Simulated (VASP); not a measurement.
# MoH2 (Fd-3m) in VASP: single point with PBE

Aim: the single point of MoH2 with PBE.

All numbers are computed with VASP 6.6.1; they aren't measurements. Logs are shortened: lines on timing, memory, paths and dates and some standing lists are left out, and cuts for length are marked.

### Step 1. The cell of the first run

It takes space group Fd-3m (No. 227, cubic). Conventional cell: a = 5.767 Å, b = 5.767 Å, c = 5.767 Å, α = 90.00°, β = 90.00°, γ = 90.00°. H (site symmetry -3m) has 6 H at 2.04 Å and 6 Mo at 2.39 Å within 2.7 Å. Mo (site symmetry -43m) has 12 H at 2.39 Å and 4 Mo at 2.50 Å within 3.2 Å.

The cell was generated, and may not be a known phase.

### Step 2. Single point, PBE, collinear spin

Contents of INCAR:

```
PREC = Accurate ; ENCUT = 500
EDIFF = 1E-6 ; ISMEAR = 0
SIGMA = 0.1 ; LREAL = F
LASPH = T ; NELM = 200
ALGO = Normal ; ISIF = 2
LWAVE = F ; LCHARG = F
ISPIN = 2 ; MAGMOM = 0 0 0 0 1 1
LORBIT = 11 ; LMAXMIX = 4
GGA = PE ; NBANDS = 29
GGA_COMPAT = F
```

Contents of KPOINTS:

```
Automatic mesh
0
Gamma
  6 6 6
```

Contents of POSCAR:

```
MoH2
1.0
    0.0000000000      2.8836032305      2.8836032305
    2.8836032305      0.0000000000      2.8836032305
    2.8836032305      2.8836032305      0.0000000000
H Mo
4 2
Direct
    0.1250000000      0.6250000000      0.6250000000
    0.6250000000      0.6250000000      0.1250000000
    0.6250000000      0.1250000000      0.6250000000
    0.6250000000      0.6250000000      0.6250000000
    0.0000000000      0.0000000000      0.0000000000
    0.2500000000      0.2500000000      0.2500000000
```

Potentials or basis: VASP PAW PBE potentials, release 64 (H, Mo_sv).

On the command line:

```sh
$ cat potpaw_PBE.64/H/POTCAR potpaw_PBE.64/Mo_sv/POTCAR > POTCAR
$ mpirun -np 1 vasp_std > vasp.out
```

OUTCAR:

```text
PREC = Accurate
   ENCUT = 500
   EDIFF = 1E-6
   ISMEAR = 0
   LREAL = F
   LASPH = T
   NELM = 200
   ISIF = 2
   ISPIN = 2
   LORBIT = 11
   GGA = PE

 ion  position               nearest neighbor table
   1  0.125  0.625  0.625-
   2  0.625  0.625  0.125-
   3  0.625  0.125  0.625-
   4  0.625  0.625  0.625-
   5  0.000  0.000  0.000-   6 2.50   6 2.50   6 2.50   6 2.50
   6  0.250  0.250  0.250-   5 2.50   5 2.50   5 2.50   5 2.50

  LATTYP: Found a face centered cubic cell.
 ALAT       =     5.7672064610

  Lattice vectors:

 A1 = (   0.0000000000,   2.8836032305,   2.8836032305)
 A2 = (   2.8836032305,   0.0000000000,   2.8836032305)
 A3 = (   2.8836032305,   2.8836032305,   0.0000000000)

Analysis of symmetry for initial positions (statically):
=====================================================================
 Subroutine PRICEL returns:
 Original cell was already a primitive cell.

 Routine SETGRP: Setting up the symmetry group for a
 face centered cubic supercell.

 Subroutine GETGRP returns: Found 48 space group operations
 (whereof 24 operations were pure point group operations)
 out of a pool of 48 trial point group operations.

The static configuration has the point symmetry T_d .
 The point group associated with its full space group is O_h .

Analysis of symmetry for dynamics (positions and initial velocities):
=====================================================================
 Subroutine PRICEL returns:
 Original cell was already a primitive cell.

 Routine SETGRP: Setting up the symmetry group for a
 face centered cubic supercell.

 Subroutine GETGRP returns: Found 48 space group operations
 (whereof 24 operations were pure point group operations)
 out of a pool of 48 trial point group operations.

The dynamic configuration has the point symmetry T_d .
 The point group associated with its full space group is O_h .

Analysis of structural, dynamic, and magnetic symmetry:
=====================================================================
 Subroutine PRICEL returns:
 Original cell was already a primitive cell.

 Routine SETGRP: Setting up the symmetry group for a
 face centered cubic supercell.

 Subroutine GETGRP returns: Found 48 space group operations
 (whereof 24 operations were pure point group operations)
 out of a pool of 48 trial point group operations.

The overall configuration has the point symmetry T_d .
 The point group associated with its full space group is O_h .

 Subroutine INISYM returns: Found 48 space group operations
 (whereof 24 operations are pure point group operations),
 and found     1 'primitive' translations

----------------------------------------------------------------------------------------

                                     Primitive cell

  volume of cell :      47.9553

  direct lattice vectors                    reciprocal lattice vectors
     0.000000000  2.883603230  2.883603230    -0.173394174  0.173394174  0.173394174
     2.883603230  0.000000000  2.883603230     0.173394174 -0.173394174  0.173394174
     2.883603230  2.883603230  0.000000000     0.173394174  0.173394174 -0.173394174

  length of vectors
     4.078030797  4.078030797  4.078030797     0.300327519  0.300327519  0.300327519

  position of ions in fractional coordinates (direct lattice)
     0.125000000  0.625000000  0.625000000
     0.625000000  0.625000000  0.125000000
     0.625000000  0.125000000  0.625000000
     0.625000000  0.625000000  0.625000000
     0.000000000  0.000000000  0.000000000
     0.250000000  0.250000000  0.250000000

  ion indices of the primitive-cell ions
   primitive index   ion index
                 1           1
                 2           2
                 3           3
                 4           4
                 5           5
                 6           6

----------------------------------------------------------------------------------------

[... 28 lines left out ...]
  0.333333  0.000000  0.000000      8.000000
  0.500000  0.000000  0.000000      4.000000
  0.166667  0.166667  0.000000      6.000000
  0.333333  0.166667  0.000000     24.000000
[... 8 lines left out ...]
 -0.333333  0.333333  0.166667     24.000000
 -0.333333  0.500000  0.166667     12.000000
   k-points           NKPTS =     16   k-points in BZ     NKDIM =     16   number of bands    NBANDS=     29
   number of dos      NEDOS =    301   number of ions     NIONS =      6
   total plane-waves  NPLWV =  27000
   dimension x,y,z NGX =    30 NGY =   30 NGZ =   30
   dimension x,y,z NGXF=    60 NGYF=   60 NGZF=   60
   ions per type =               4   2
   NGX,Y,Z   is equivalent  to a cutoff of  12.23, 12.23, 12.23 a.u.
   NGXF,Y,Z  is equivalent  to a cutoff of  24.46, 24.46, 24.46 a.u.
 SYSTEM =  unknown system
   PREC   = accura    normal or accurate (medium, high low for compatibility)
   ISTART =      0    job   : 0-new  1-cont  2-samecut
   ICHARG =      2    charge: 1-file 2-atom 10-const
   ISPIN  =      2    spin polarized calculation?
   LNONCOLLINEAR =      F non collinear calculations
   LSORBIT =      F    spin-orbit coupling
   LASPH  =      T    aspherical Exc in radial PAW
   ENCUT  =  500.0 eV  36.75 Ry    6.06 a.u.   7.44  7.44  7.44*2*pi/ulx,y,z
   NELM   =    200;   NELMIN=  2; NELMDL= -5     # of ELM steps
   EDIFF  = 0.1E-05   stopping-criterion for ELM
   LREAL  =      F    real-space projection
   EDIFFG = 0.1E-04   stopping-criterion for IOM
   NSW    =      0    number of steps for IOM
   IBRION =     -1    ionic relax: 0-MD 1-quasi-New 2-CG
   NFREE  =      0    steps in history (QN), initial steepest desc. (CG)
   ISIF   =      2    stress and relaxation
   ISYM   =      2    0-nonsym 1-usesym 2-fastsym
   POTIM  = 0.5000    time-step for ionic-motion
   TEBEG  =    0.0;   TEEND  =   0.0 temperature during run
   PSTRESS=    0.0 pullay stress
   NELECT =      32.0000    total number of electrons
   NUPDOWN=      -1.0000    fix difference up-down
   EMIN   =  10.00;   EMAX   =-10.00  energy-range for DOS
   EFERMI =   0.00;   METHOD = LEGACY
   ISMEAR =     0;   SIGMA  =   0.10  broadening in eV -4-tet -1-fermi 0-gaus
   EFERMI_NEDOS =   21; number of points for ismear=-14 and -15
   IALGO  =     38    algorithm
   IMIX   =      4    mixing-type and parameters
     AMIX     =   0.40;   BMIX     =  1.00
     AMIX_MAG =   1.60;   BMIX_MAG =  1.00
  volume/ion in A,a.u.               =       7.99        53.94
  Fermi-wavevector in a.u.,A,eV,Ry     =   1.430582  2.703407 27.845192  2.046564
  Thomas-Fermi vector in A             =   2.550411
   LORBIT       =     11    0 simple, 1 ext, 2 COOP (PROOUT), +10 PAW based schemes
   GGA     = PE    functional components
   LHFCALC =     F    Hartree Fock is set to
   AEXX    =    0.0000 exact exchange contribution
   IVDW    =     0    specifies the selected vdW correction
   LEPSILON=     F    determine dielectric tensor
   LRPA    =     F    only Hartree local field effects (RPA)
 spin polarized calculation
 Gauss-broadening in eV      SIGMA  =   0.10
  energy-cutoff  :      500.00
  volume of cell :       47.96
 maximum number of plane-waves:      1243
 NGX is ok and might be reduce to    30

 number of electron      31.9999998 magnetization      -0.0096809

 number of electron      31.9999998 magnetization       0.0008740

 Free energy of the ion-electron system (eV)
  ---------------------------------------------------
  ext. energy  EPLUGINS =         0.00000000
  ---------------------------------------------------
  free energy    TOTEN  =       -30.83453230 eV

  energy without entropy =      -30.81927471  energy(sigma->0) =      -30.82690350

 E-fermi :   8.0584     XC(G=0): -12.0598

 val. band max:        8.0497307484   @ k =  -0.1667   0.1667   0.0000
 cond. band min:       8.0985260385   @ k =   0.5000   0.5000   0.0000
 fundamental gap:      0.0487952901
 Fermi energy:         8.0583864539

 spin component 1

 k-point     1 :       0.0000    0.0000    0.0000
  band No.  band energies     occupation
      1     -52.6269      1.00000
      2     -52.0365      1.00000
      3     -26.9977      1.00000
      4     -26.9977      1.00000
      5     -26.9977      1.00000
      6     -26.0084      1.00000
[... 485 lines left out ...]
     27      23.8690      0.00000
     28      23.8690      0.00000
 Fermi energy:         8.0583864539

 spin component 2

 k-point     1 :       0.0000    0.0000    0.0000
  band No.  band energies     occupation
      1     -52.6267      1.00000
      2     -52.0363      1.00000
      3     -26.9975      1.00000
      4     -26.9975      1.00000
      5     -26.9975      1.00000
      6     -26.0082      1.00000
[... 485 lines left out ...]
     27      23.8693      0.00000
     28      23.8693      0.00000
 [bands above 28 left out]

------------------------ aborting loop because EDIFF is reached ----------------------------------------

  FORCE on cell =-STRESS in cart. coord.  units (eV):
  Direction    XX          YY          ZZ          XY          YZ          ZX
  --------------------------------------------------------------------------------------
  -------------------------------------------------------------------------------------
  Total        0.0450275      0.0450275      0.0450275      0.0000000     -0.0000000      0.0000000
  in kB        1.5043589      1.5043589      1.5043589      0.0000000     -0.0000000      0.0000000
  external PRESSURE =       1.5043589 kB  Pullay stress =       0.0000000 kB

 VOLUME and BASIS-vectors are now :
 -----------------------------------------------------------------------------
  energy-cutoff  :      500.00
  volume of cell :       47.96
      direct lattice vectors                 reciprocal lattice vectors
     0.000000000  2.883603230  2.883603230    -0.173394174  0.173394174  0.173394174
     2.883603230  0.000000000  2.883603230     0.173394174 -0.173394174  0.173394174
     2.883603230  2.883603230  0.000000000     0.173394174  0.173394174 -0.173394174

 POSITION                                       TOTAL-FORCE (eV/Angst)
 -----------------------------------------------------------------------------------
      3.60450      2.16270      2.16270        -0.000000      0.000000     -0.000000
      2.16270      2.16270      3.60450        -0.000000      0.000000     -0.000000
      2.16270      3.60450      2.16270        -0.000000      0.000000     -0.000000
      3.60450      3.60450      3.60450        -0.000000      0.000000     -0.000000
      0.00000      0.00000      0.00000         0.000000     -0.000000      0.000000
      1.44180      1.44180      1.44180        -0.000000      0.000000     -0.000000
 -----------------------------------------------------------------------------------
    total drift:                                0.000000     -0.000000      0.000000

  FREE ENERGIE OF THE ION-ELECTRON SYSTEM (eV)
  ---------------------------------------------------
  free  energy   TOTEN  =       -30.8345322974 eV

  energy  without entropy=      -30.8192747071  energy(sigma->0) =      -30.82690350

 total charge

# of ion       s       p       d       tot
------------------------------------------
    1        0.426   0.015   0.000   0.441
    2        0.426   0.015   0.000   0.441
    3        0.426   0.015   0.000   0.441
    4        0.426   0.015   0.000   0.441
    5        2.362   6.147   4.143  12.652
    6        2.362   6.147   4.143  12.652
--------------------------------------------------
tot          6.427  12.354   8.287  27.067

 magnetization (x)

# of ion       s       p       d       tot
------------------------------------------
    1       -0.000   0.000   0.000  -0.000
    2       -0.000   0.000   0.000  -0.000
    3       -0.000   0.000   0.000  -0.000
    4       -0.000   0.000   0.000  -0.000
    5       -0.000   0.000   0.000   0.000
    6       -0.000   0.000   0.000   0.000
--------------------------------------------------
tot         -0.000   0.000   0.000   0.000
```

Wall time 59 s (1 thread of Intel Xeon 8481C, shared host); peak memory 0.2 GiB.

Results:

```yaml
Free_energy: -30.8345 eV
Pressure: 0.2 GPa
Band_gap_on_the_k_mesh: zero (filled and empty bands overlap)
Net_moment: 0.00 μB per cell
Valence_electrons_inside_the_program's_atomic_spheres: H 0.44; Mo 12.65
```

The gap in the log of VASP goes by the Fermi energy; the results here count the filled bands.